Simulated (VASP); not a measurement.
# ZrC (Fm-3m) in VASP: further runs

Aim: see how the results for ZrC move with the level of theory and the settings. Levels: LDA, r2SCAN. Tasks: single point.

Program: VASP 6.6.1. These are calculated values, not measurements. Logs are shortened: lines on timing, memory, paths and dates and some standing lists are left out, and cuts for length are marked.

## (1) The cell of the first run

Symmetry: Fm-3m, No. 225, cubic system. Conventional cell: a = 4.730 Å, b = 4.730 Å, c = 4.730 Å, α = 90.00°, β = 90.00°, γ = 90.00°. Zr (site symmetry m-3m) has 6 C at 2.37 Å within 3.1 Å. Within 3.1 Å of C (site symmetry m-3m) lie 6 Zr at 2.37 Å.

## (2) Single point, LDA (13.23 Å³/atom)

INCAR reads:

```
SYSTEM = ZrC
ALGO     = Normal         ! electronic algorithm
EDIFF    = 1E-6           ! SCF threshold, eV
ENCUT    = 600            ! plane-wave cutoff, eV
GGA_COMPAT= .FALSE.      
ISIF     = 2              ! what is computed and relaxed
ISMEAR   = -1             ! smearing method
LASPH    = .TRUE.         ! aspherical terms in the spheres
LCHARG   = .TRUE.         ! write CHGCAR
LELF     = .TRUE.         ! ELF
LREAL    = .FALSE.        ! projectors in reciprocal space
LVHAR    = .TRUE.       
LWAVE    = .FALSE.        ! write WAVECAR
NBANDS   = 15             ! bands
NELM     = 120            ! most SCF steps
PREC     = Accurate       ! precision mode
SIGMA    = 0.05           ! smearing width, eV
```

KPOINTS reads:

```
k-points
0
G
  10 10 10
  0 0 0
```

POSCAR reads:

```
ZrC
1.0
    0.0000000000      2.3650000000      2.3650000000
    2.3650000000      0.0000000000      2.3650000000
    2.3650000000      2.3650000000      0.0000000000
Zr C
1 1
Direct
    0.5000000000      0.5000000000      0.5000000000
    0.0000000000      0.0000000000      0.0000000000
```

Potentials or basis: VASP PAW LDA potentials, release 64 (Zr_sv, C).

On the command line:

```
$ cat potpaw_LDA.64/Zr_sv/POTCAR potpaw_LDA.64/C/POTCAR > POTCAR
$ mpirun -np 1 vasp_std > vasp.out
```

OUTCAR:

```text
SYSTEM = ZrC
   EDIFF = 1E-6
   ENCUT = 600
   ISIF = 2
   ISMEAR = -1
   LASPH = .TRUE.
   LREAL = .FALSE.
   NELM = 120
   PREC = Accurate

 ion  position               nearest neighbor table
   1  0.500  0.500  0.500-   2 2.37   2 2.37   2 2.37   2 2.37   2 2.37   2 2.37
   2  0.000  0.000  0.000-   1 2.37   1 2.37   1 2.37   1 2.37   1 2.37   1 2.37

  LATTYP: Found a face centered cubic cell.
 ALAT       =     4.7300000000

  Lattice vectors:

 A1 = (   0.0000000000,   2.3650000000,   2.3650000000)
 A2 = (   2.3650000000,   0.0000000000,   2.3650000000)
 A3 = (   2.3650000000,   2.3650000000,   0.0000000000)

Analysis of symmetry for initial positions (statically):
=====================================================================
 Subroutine PRICEL returns:
 Original cell was already a primitive cell.

 Routine SETGRP: Setting up the symmetry group for a
 face centered cubic supercell.

 Subroutine GETGRP returns: Found 48 space group operations
 (whereof 48 operations were pure point group operations)
 out of a pool of 48 trial point group operations.

The static configuration has the point symmetry O_h .

Analysis of symmetry for dynamics (positions and initial velocities):
=====================================================================
 Subroutine PRICEL returns:
 Original cell was already a primitive cell.

 Routine SETGRP: Setting up the symmetry group for a
 face centered cubic supercell.

 Subroutine GETGRP returns: Found 48 space group operations
 (whereof 48 operations were pure point group operations)
 out of a pool of 48 trial point group operations.

The dynamic configuration has the point symmetry O_h .

 Subroutine INISYM returns: Found 48 space group operations
 (whereof 48 operations are pure point group operations),
 and found     1 'primitive' translations

----------------------------------------------------------------------------------------

                                     Primitive cell

  volume of cell :      26.4560

  direct lattice vectors                    reciprocal lattice vectors
     0.000000000  2.365000000  2.365000000    -0.211416490  0.211416490  0.211416490
     2.365000000  0.000000000  2.365000000     0.211416490 -0.211416490  0.211416490
     2.365000000  2.365000000  0.000000000     0.211416490  0.211416490 -0.211416490

  length of vectors
     3.344615075  3.344615075  3.344615075     0.366184103  0.366184103  0.366184103

  position of ions in fractional coordinates (direct lattice)
     0.500000000  0.500000000  0.500000000
     0.000000000  0.000000000  0.000000000

  ion indices of the primitive-cell ions
   primitive index   ion index
                 1           1
                 2           2

----------------------------------------------------------------------------------------

 KPOINTS: k-points

Automatic generation of k-mesh.
 Grid dimensions read from file:
 generate k-points for:   10   10   10

 Generating k-lattice:

  Cartesian coordinates                     Fractional coordinates (reciprocal lattice)
    -0.021141649  0.021141649  0.021141649     0.100000000  0.000000000  0.000000000
     0.021141649 -0.021141649  0.021141649     0.000000000  0.100000000  0.000000000
     0.021141649  0.021141649 -0.021141649     0.000000000  0.000000000  0.100000000

  Length of vectors
     0.036618410  0.036618410  0.036618410

  Shift w.r.t. Gamma in fractional coordinates (k-lattice)
     0.000000000  0.000000000  0.000000000

 Subroutine IBZKPT returns following result:
 ===========================================

 Found     47 irreducible k-points:

 Following reciprocal coordinates:
            Coordinates               Weight
  0.000000  0.000000  0.000000      1.000000
  0.100000  0.000000  0.000000      8.000000
  0.200000  0.000000  0.000000      8.000000
  0.300000  0.000000  0.000000      8.000000
  0.400000  0.000000  0.000000      8.000000
  0.500000  0.000000  0.000000      4.000000
[... 16 lines left out ...]
  0.300000  0.300000  0.000000      6.000000
  0.400000  0.300000  0.000000     24.000000
 [... further k-points ...]
   k-points           NKPTS =     47   k-points in BZ     NKDIM =     47   number of bands    NBANDS=     15
   number of dos      NEDOS =    301   number of ions     NIONS =      2
   total plane-waves  NPLWV =  21952
   dimension x,y,z NGX =    28 NGY =   28 NGZ =   28
   dimension x,y,z NGXF=    56 NGYF=   56 NGZF=   56
   ions per type =               1   1
   NGX,Y,Z   is equivalent  to a cutoff of  13.92, 13.92, 13.92 a.u.
   NGXF,Y,Z  is equivalent  to a cutoff of  27.84, 27.84, 27.84 a.u.
 SYSTEM =  ZrC
   PREC   = accura    normal or accurate (medium, high low for compatibility)
   ISTART =      0    job   : 0-new  1-cont  2-samecut
   ICHARG =      2    charge: 1-file 2-atom 10-const
   ISPIN  =      1    spin polarized calculation?
   LNONCOLLINEAR =      F non collinear calculations
   LSORBIT =      F    spin-orbit coupling
   LASPH  =      T    aspherical Exc in radial PAW
   ENCUT  =  600.0 eV  44.10 Ry    6.64 a.u.   6.68  6.68  6.68*2*pi/ulx,y,z
   NELM   =    120;   NELMIN=  2; NELMDL= -5     # of ELM steps
   EDIFF  = 0.1E-05   stopping-criterion for ELM
   LREAL  =      F    real-space projection
   EDIFFG = 0.1E-04   stopping-criterion for IOM
   NSW    =      0    number of steps for IOM
   IBRION =     -1    ionic relax: 0-MD 1-quasi-New 2-CG
   NFREE  =      0    steps in history (QN), initial steepest desc. (CG)
   ISIF   =      2    stress and relaxation
   ISYM   =      2    0-nonsym 1-usesym 2-fastsym
   POTIM  = 0.5000    time-step for ionic-motion
   TEBEG  =    0.0;   TEEND  =   0.0 temperature during run
   PSTRESS=    0.0 pullay stress
   NELECT =      16.0000    total number of electrons
   NUPDOWN=      -1.0000    fix difference up-down
   EMIN   =  10.00;   EMAX   =-10.00  energy-range for DOS
   EFERMI =   0.00;   METHOD = LEGACY
   ISMEAR =    -1;   SIGMA  =   0.05  broadening in eV -4-tet -1-fermi 0-gaus
   EFERMI_NEDOS =   21; number of points for ismear=-14 and -15
   IALGO  =     38    algorithm
   IMIX   =      4    mixing-type and parameters
     AMIX     =   0.40;   BMIX     =  1.00
     AMIX_MAG =   1.60;   BMIX_MAG =  1.00
  volume/ion in A,a.u.               =      13.23        89.27
  Fermi-wavevector in a.u.,A,eV,Ry     =   1.384439  2.616209 26.077880  1.916670
  Thomas-Fermi vector in A             =   2.508943
   LORBIT       =      0    0 simple, 1 ext, 2 COOP (PROOUT), +10 PAW based schemes
   GGA     = CA    functional components
   LHFCALC =     F    Hartree Fock is set to
   AEXX    =    0.0000 exact exchange contribution
   IVDW    =     0    specifies the selected vdW correction
   LEPSILON=     F    determine dielectric tensor
   LRPA    =     F    only Hartree local field effects (RPA)
 non-spin polarized calculation
  energy-cutoff  :      600.00
  volume of cell :       26.46
 maximum number of plane-waves:       903
   NGX = 13   NGY = 13   NGZ = 13

 number of electron      16.0000000 magnetization

 Free energy of the ion-electron system (eV)
  ---------------------------------------------------
  ext. energy  EPLUGINS =         0.00000000
  ---------------------------------------------------
  free energy    TOTEN  =       -21.22461471 eV

  energy without entropy =      -21.22196558  energy(sigma->0) =      -21.22329015

 E-fermi :   9.2361     XC(G=0): -12.2673

 val. band max:        9.1604783691   @ k =   0.1000   0.0000   0.0000
 cond. band min:       9.2866015847   @ k =   0.5000   0.5000   0.0000
 fundamental gap:      0.1261232156
 Fermi energy:         9.2361452879

 k-point     1 :       0.0000    0.0000    0.0000
  band No.  band energies     occupation
      1     -38.6459      2.00000
      2     -16.5181      2.00000
      3     -16.5181      2.00000
      4     -16.5181      2.00000
      5      -1.8582      2.00000
      6      10.1656      0.00000
      7      10.1656      0.00000
      8      10.1656      0.00000
      9      10.2564      0.00000
     10      10.2564      0.00000
     11      10.2564      0.00000
     12      11.9698      0.00000
     13      11.9698      0.00000
     14      16.4047      0.00000
     15      19.6543      0.00000

 k-point     2 :       0.1000    0.0000    0.0000
  band No.  band energies     occupation
      1     -38.6368      2.00000
      2     -16.6012      2.00000
      3     -16.5255      2.00000
      4     -16.5255      2.00000
      5      -1.6368      2.00000
      6       8.8623      1.99887
      7       9.1605      1.63911
      8       9.1605      1.63911
      9      10.6279      0.00000
     10      10.6279      0.00000
     11      11.0796      0.00000
     12      13.0610      0.00000
     13      13.0610      0.00000
     14      16.8615      0.00000
     15      20.2465      0.00000

 k-point     3 :       0.2000    0.0000    0.0000
  band No.  band energies     occupation
      1     -38.6129      2.00000
      2     -16.8128      2.00000
      3     -16.5448      2.00000
      4     -16.5448      2.00000
      5      -1.0266      2.00000
      6       7.3023      2.00000
      7       7.9928      2.00000
      8       7.9928      2.00000
      9      11.2639      0.00000
     10      11.2639      0.00000
     11      11.6425      0.00000
     12      14.8989      0.00000
     13      14.8989      0.00000
     14      17.7954      0.00000
     15      21.6054      0.00000
[... 343 lines left out ...]
 k-point    23 :       0.3000    0.3000    0.0000
  band No.  band energies     occupation
      1     -38.5625      2.00000
      2     -17.0018      2.00000
      3     -16.6966      2.00000
      4     -16.6966      2.00000
      5      -0.4839      2.00000
      6       5.9258      2.00000
      7       8.2210      2.00000
      8       8.9048      1.99735
      9       8.9048      1.99735
     10      12.9480      0.00000
     11      14.2737      0.00000
     12      14.2737      0.00000
     13      16.2035      0.00000
     14      20.7217      0.00000
     15      23.5923      0.00000

 k-point    24 :       0.4000    0.3000    0.0000
  band No.  band energies     occupation
      1     -38.5434      2.00000
      2     -17.1007      2.00000
      3     -16.7498      2.00000
      4     -16.7248      2.00000
      5      -0.3544      2.00000
      6       6.0865      2.00000
      7       7.5426      2.00000
      8       8.6076      1.99999
      9       9.4143      0.05516
     10      13.6674      0.00000
     11      14.5698      0.00000
     12      14.6910      0.00000
     13      16.8681      0.00000
     14      20.6031      0.00000
     15      21.9188      0.00000

 [... further k-points ...]

------------------------ aborting loop because EDIFF is reached ----------------------------------------

  FORCE on cell =-STRESS in cart. coord.  units (eV):
  Direction    XX          YY          ZZ          XY          YZ          ZX
  --------------------------------------------------------------------------------------
  -------------------------------------------------------------------------------------
  Total       -1.9836729     -1.9836729     -1.9836729      0.0000000      0.0000000      0.0000000
  in kB     -120.1315867   -120.1315867   -120.1315867      0.0000000      0.0000000      0.0000000
  external PRESSURE =    -120.1315867 kB  Pullay stress =       0.0000000 kB

 VOLUME and BASIS-vectors are now :
 -----------------------------------------------------------------------------
  energy-cutoff  :      600.00
  volume of cell :       26.46
      direct lattice vectors                 reciprocal lattice vectors
     0.000000000  2.365000000  2.365000000    -0.211416490  0.211416490  0.211416490
     2.365000000  0.000000000  2.365000000     0.211416490 -0.211416490  0.211416490
     2.365000000  2.365000000  0.000000000     0.211416490  0.211416490 -0.211416490

 POSITION                                       TOTAL-FORCE (eV/Angst)
 -----------------------------------------------------------------------------------
      2.36500      2.36500      2.36500         0.000000      0.000000     -0.000000
      0.00000      0.00000      0.00000        -0.000000     -0.000000      0.000000
 -----------------------------------------------------------------------------------
    total drift:                                0.000000      0.000000      0.000000

  FREE ENERGIE OF THE ION-ELECTRON SYSTEM (eV)
  ---------------------------------------------------
  free  energy   TOTEN  =       -21.2246147138 eV

  energy  without entropy=      -21.2219655835  energy(sigma->0) =      -21.22329015
```

Run time: 46 s. Hardware: 1 thread of Intel Xeon 8259CL, shared host; peak memory 0.16 GiB.

What came out:

| Item | Value |
| --- | --- |
| Free energy | -21.2246 eV |
| Pressure | -12.0 GPa |
| Band gap on the k mesh | zero (bands 8 and 9 overlap by 1.26 eV) |

Caveat: the cell stands under tension.

## (3) Single point, LDA (13.76 Å³/atom)

This run uses another cell than the first one, of 13.76 Å³/atom.

INCAR reads:

```
SYSTEM = ZrC
PREC = Accurate ; ENCUT = 600
EDIFF = 1E-6 ; ISMEAR = -1
SIGMA = 0.05 ; LREAL = .False.
LASPH = .True. ; NELM = 120
ALGO = Normal ; ISIF = 2
LWAVE = .False. ; LCHARG = .True.
GGA = CA ; LELF = .True.
LVHAR = .True. ; NBANDS = 15
GGA_COMPAT = .False.
```

KPOINTS reads:

```
Automatic mesh
0
Gamma
  10 10 10
  0 0 0
```

POSCAR reads:

```
ZrC
1.0
    0.0000000000      2.3961219900      2.3961219900
    2.3961219900      0.0000000000      2.3961219900
    2.3961219900      2.3961219900      0.0000000000
Zr C
1 1
Direct
    0.5000000000      0.5000000000      0.5000000000
    0.0000000000      0.0000000000      0.0000000000
```

Potentials or basis: VASP PAW LDA potentials, release 64 (Zr_sv, C).

On the command line:

```
$ cat potpaw_LDA.64/Zr_sv/POTCAR potpaw_LDA.64/C/POTCAR > POTCAR
$ mpirun -np 1 vasp_std > vasp.out
```

Run time: 44 s. Hardware: 1 thread of Intel Xeon 8259CL, shared host; peak memory 0.16 GiB.

It converged, with:

```
Free energy            : -21.1221 eV
Pressure               : -19.1 GPa
Band gap on the k mesh : zero (bands 8 and 9 overlap by 1.25 eV)
```

Levels at points of the mesh, in eV from the Fermi level:
```csv
k point,band 4,band 5,band 6,band 7,band 8,band 9,band 10,band 11,band 12,band 13
"(0.00, 0.00, 0.00)",-25.93,-10.95,0.92,0.92,0.92,1.00,1.00,1.00,2.62,2.62
"(0.50, 0.00, 0.00)",-26.00,-8.08,-5.09,-2.76,-2.76,4.14,4.14,4.92,6.30,9.45
"(0.50, 0.50, 0.00)",-26.16,-9.74,-2.10,-1.64,0.02,0.02,4.14,5.21,5.21,7.35
```

Caveat: the cell stands under tension.

## (4) Single point, r2SCAN (12.43 Å³/atom)

This run uses another cell than the first one, of 12.43 Å³/atom.

POSCAR reads:

```
ZrC
1.0
    0.0000000000      2.3167211471      2.3167211471
    2.3167211471      0.0000000000      2.3167211471
    2.3167211471      2.3167211471      0.0000000000
Zr C
1 1
Direct
    0.5000000000      0.5000000000      0.5000000000
    0.0000000000      0.0000000000      0.0000000000
```

INCAR.step1 reads:

```
SYSTEM = ZrC
PREC = Accurate ; ENCUT = 660
ISMEAR = -1 ; SIGMA = 0.05
LREAL = .FALSE. ; LASPH = .TRUE.
NELM = 120 ; NBANDS = 15
GGA = PE ; ALGO = Normal
EDIFF = 1E-5 ; LWAVE = .TRUE.
LCHARG = .FALSE. ; GGA_COMPAT = .FALSE.
```

INCAR.step2 reads:

```
SYSTEM = ZrC
PREC = Accurate ; ENCUT = 660
EDIFF = 1E-6 ; ISMEAR = -1
SIGMA = 0.05 ; LREAL = .FALSE.
LASPH = .TRUE. ; NELM = 120
ALGO = Normal ; ISIF = 2
LWAVE = .FALSE. ; LCHARG = .FALSE.
METAGGA = R2SCAN ; LMIXTAU = .TRUE.
NBANDS = 15 ; ISTART = 1
GGA_COMPAT = .FALSE.
```

KPOINTS reads:

```
regular mesh
0
G
  10 10 10
  0 0 0
```

Potentials or basis: VASP PAW PBE potentials, release 64 (Zr_sv, C).

On the command line:

```
$ cat potpaw_PBE.64/Zr_sv/POTCAR potpaw_PBE.64/C/POTCAR > POTCAR
$ cp INCAR.step1 INCAR
$ mpirun -np 1 vasp_std > vasp.out
$ cp INCAR.step2 INCAR
$ mpirun -np 1 vasp_std > vasp.out
```

Run time: 2.7 min. Hardware: 1 thread of Intel Xeon 8259CL, shared host; peak memory 0.18 GiB.

It converged, with:

```
Free energy            : -34.6735 eV
Pressure               : 12.9 GPa
Band gap on the k mesh : zero (bands 8 and 9 overlap by 1.29 eV)
```

Levels at points of the mesh, in eV from the Fermi level:
| k point | band 5 | band 6 | band 7 | band 8 | band 9 | band 10 | band 11 | band 12 |
| --- | --- | --- | --- | --- | --- | --- | --- | --- |
| (0.00, 0.00, 0.00) | -12.20 | 0.92 | 0.92 | 0.92 | 1.32 | 1.32 | 1.32 | 3.09 |
| (0.50, 0.00, 0.00) | -8.87 | -5.66 | -3.27 | -3.27 | 5.05 | 5.05 | 5.99 | 7.16 |
| (0.50, 0.50, 0.00) | -11.11 | -2.14 | -1.79 | 0.05 | 0.05 | 4.85 | 6.30 | 6.30 |

Caveat: the cell stands under pressure; the PAW data sets were made with another functional, which shifts forces and pressure a little.

## (5) Overview

```tsv
level	potentials or basis	cell	cutoff (eV)	gap on the mesh (eV)	pressure (GPa)
LDA	VASP PAW LDA potentials, release 64 (Zr_sv, C)	a = 3.345 Å, angles 60.0°, 2 atoms	600	none	-12.0
LDA	VASP PAW LDA potentials, release 64 (Zr_sv, C)	a = 3.389 Å, angles 60.0°, 2 atoms	600	none	-19.1
r2SCAN	VASP PAW PBE potentials, release 64 (Zr_sv, C)	a = 3.276 Å, angles 60.0°, 2 atoms	660	none	12.9
```

Alike in all rows: task single point; no spin polarisation; k mesh 10 × 10 × 10; smearing fermi-dirac 0.05 eV.

Caveats: the cell stands under tension (at least some runs); the cell stands under pressure (at least some runs); the PAW data sets were made with another functional, which shifts forces and pressure a little (at least some runs).

Absolute energies hang on the potentials; compare differences alone.

The gap in the log of VASP goes by the Fermi energy; the results here count the filled bands.